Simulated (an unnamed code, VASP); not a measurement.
## PbS in VASP and in the unnamed code

```
Pb S
1.0
     1.96104   -5.79835    0.14993
     2.07823    5.83903   -0.02513
     0.12838   -0.06252    4.09732
Pb S
2 2
Direct
  0.84978 0.10853 0.74150
  0.10493 0.83746 0.26122
  0.66649 0.40186 0.73804
  0.37881 0.65214 0.25924
```

Change from the starting cell: all atoms moved at random, cell strained at random.

Alike in both runs: task single point; functional PBEsol; k mesh 8 × 8 × 6; occupations gaussian, width 0.02 eV; no spin polarisation.

```csv
,VASP,unnamed code
version,VASP 6.6.1,unnamed code
potentials or method,"VASP PAW PBE potentials, release 64 (Pb_d, S)","scalar-relativistic, plane waves, PAW"
plane-wave cutoff (eV),500,420
valence electrons in the cell,40,40
```

The unnamed code gave:

| Property | Result |
| --- | --- |
| gap on the k mesh at the Fermi level (eV) | 0.64 |
| least direct gap on the mesh (eV) | 1.03 |
| pressure (GPa) | 5.2 |
| traceless stress, the component that is largest in VASP (GPa) | -6.22 |
| rms of the force components (eV/Å) | 0.464 |

Task: Estimate VASP's values.

Result: gap on the k mesh at the Fermi level (eV): 0.64; least direct gap on the mesh (eV): 1.03; pressure (GPa): 5.1; traceless stress, the component that is largest in VASP (GPa): -6.23; rms of the force components (eV/Å): 0.464.

VASP's potentials were made for PBE, not for PBEsol. Atom by atom the forces differ by 0.002 eV/Å (rms over components). With one functional, cell and mesh, what is left measures potentials, basis and numerics.

Spin-orbit coupling is off throughout.
